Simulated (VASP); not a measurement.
Set up this calculation in VASP 6.6.1, as the native input.

```
Task                   : single point
Functional             : PBE
Potentials or basis    : VASP PAW PBE potentials, release 64 (Sc_sv, In_d, As)
Cutoff                 : 520 eV
k mesh                 : 6 × 6 × 6
Occupations            : gaussian, width 0.1 eV
Spin                   : collinear spin
Starting moments       : [1.0, 0.0, 0.0, 0.0, 0.0] μB
Dipole correction      : no
Further INCAR settings : ALGO = Fast; EDIFF = 1e-07; NBANDS = 40
```

The structure of ScIn3As lies in POSCAR:

```
ScIn3As
1.0
    1.9586579945      1.1308317203      9.8309364013
   -1.9586579945      1.1308317203      9.8309364013
    0.0000000000     -2.2616634407      9.8309364013
Sc In As
1 3 1
Direct
    0.0065284485      0.0065284485      0.0065284485
    0.7830660910      0.7830660910      0.7830660910
    0.5980023685      0.5980023685      0.5980023685
    0.1942948611      0.1942948611      0.1942948611
    0.3891082309      0.3891082309      0.3891082309
```

The input as run:

INCAR

```
SYSTEM = ScIn3As
PREC = Accurate
ENCUT = 520
EDIFF = 1E-7
ISMEAR = 0
SIGMA = 0.1
LREAL = .FALSE.
LASPH = .TRUE.
NELM = 150
ALGO = Fast
ISIF = 2
LWAVE = .FALSE.
LCHARG = .FALSE.
ISPIN = 2
MAGMOM = 1 0 0 0 0
LORBIT = 11
LMAXMIX = 4
GGA = PE
NBANDS = 40
```

KPOINTS

```
regular mesh
0
G
  6 6 6
  0 0 0
```

Potentials or basis: VASP PAW PBE potentials, release 64 (Sc_sv, In_d, As).

Command:

```sh
$ cat potpaw_PBE.64/Sc_sv/POTCAR potpaw_PBE.64/In_d/POTCAR potpaw_PBE.64/As/POTCAR > POTCAR
$ mpirun -np 1 vasp_std > vasp.out
```

Results of the run:

| Item | Value |
| --- | --- |
| Pressure | 0.1 GPa |
| Largest force | 0.121 eV/Å |
| Net moment | 0.00 μB per cell |
| Valence electrons inside the program's atomic spheres | Sc 9.34; In 11.32, 11.39, 11.34; As 2.84 |

Wall time 59 min on 1 thread of Intel(R) Xeon(R) Platinum 8488C (Sapphire Rapids) (shared host), peak memory 1.5 GiB.
